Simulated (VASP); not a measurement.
InAs: single point with r2SCAN

Crystal: InAs.

```
In As
1.0
     0.00000    3.08447    3.08447
     3.08447    0.00000    3.08447
     3.08447    3.08447    0.00000
In As
1 1
Direct
  0.00000 0.00000 0.00000
  0.25000 0.25000 0.25000
```

* Program: VASP 6.6.1
* Task: single point
* Functional: r2SCAN
* Potentials or basis: VASP PAW PBE potentials, release 64 (In_d, As)
* Cutoff: 550 eV
* k mesh: 10 × 10 × 10
* Occupations: gaussian, width 0.01 eV
* Spin: no spin polarisation
* Dipole correction: no
* Further INCAR settings: ALGO = Normal; EDIFF = 1e-06; NBANDS = 16

| Property | Result |
| --- | --- |
| Pressure | -1.6 GPa |
| Band gap on the k mesh | zero (filled and empty bands touch) |

Levels at points of the mesh, in eV from the Fermi level:
| k point | band 6 | band 7 | band 8 | band 9 | band 10 | band 11 | band 12 | band 13 |
| --- | --- | --- | --- | --- | --- | --- | --- | --- |
| (0.00, 0.00, 0.00) | -11.92 | -0.08 | 0.00 | 0.00 | 0.00 | 4.24 | 4.24 | 4.24 |
| (0.50, 0.00, 0.00) | -10.56 | -5.58 | -0.93 | -0.93 | 1.17 | 5.00 | 5.00 | 7.18 |
| (0.50, 0.50, 0.00) | -10.06 | -5.68 | -2.20 | -2.20 | 1.91 | 2.33 | 9.42 | 9.51 |

Wall time 3.5 min on 1 thread of Intel Xeon 8481C, with other jobs on the host, peak memory 0.25 GiB.

Caveat: semilocal functionals underestimate gaps, and a narrow one can read as zero; the PAW data sets were made with another functional, which shifts forces and pressure a little; spin-orbit coupling is left out, which moves the levels of the heavy elements.
